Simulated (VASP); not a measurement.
The system is Nb.

```
CELL_PARAMETERS angstrom
2.72891 0.00000 0.00000
0.00000 2.72891 0.00000
0.00000 0.00000 2.72891
ATOMIC_POSITIONS crystal
Nb 0.00000 0.00000 0.00000
```

This isn't the form of Nb at room conditions, which is bcc.

| Property | Result |
| --- | --- |
| Program | VASP 6.6.1 |
| Task | relaxation of cell and atoms |
| Functional | r2SCAN |
| Potentials or basis | VASP PAW PBE potentials, release 64 (Nb_sv) |
| Cutoff | 600 eV |
| k mesh | 20 × 20 × 20 |
| Occupations | gaussian, width 0.1 eV |
| Spin | no spin polarisation |

At the start: pressure -2.5 GPa; volume 20.32 Å³/atom.

Problem. Where does the relaxation end?

Solution. Over 3 steps the energy falls by 3.2 meV/atom and the volume is 19.92 Å³/atom (-2.0 %); space group Pm-3m (No. 221, to 0.1 Å) before and after.

Step by step:
| step | energy change (eV) | largest force (eV/Å) | pressure (GPa) | volume (Å³) |
| --- | --- | --- | --- | --- |
| 1 | 0.0000 | 0.0000 | -2.52 | 20.32 |
| 2 | 0.0025 | 0.0000 | 3.62 | 19.40 |
| 3 | -0.0032 | 0.0000 | -0.01 | 19.92 |

Final structure:
```
CELL_PARAMETERS angstrom
2.71085 0.00000 0.00000
0.00000 2.71085 0.00000
0.00000 0.00000 2.71085
ATOMIC_POSITIONS crystal
Nb 0.00000 0.00000 0.00000
```

Caveat: the PAW data sets were made with another functional, which shifts forces and pressure a little.

Cost: the r2SCAN cell relaxation behind this took 5.8 min of wall time on one MPI rank of AMD EPYC 9R45 (Zen 5). Launch command: `mpirun -np 1 vasp_std > vasp.out`. The host was shared with other jobs.
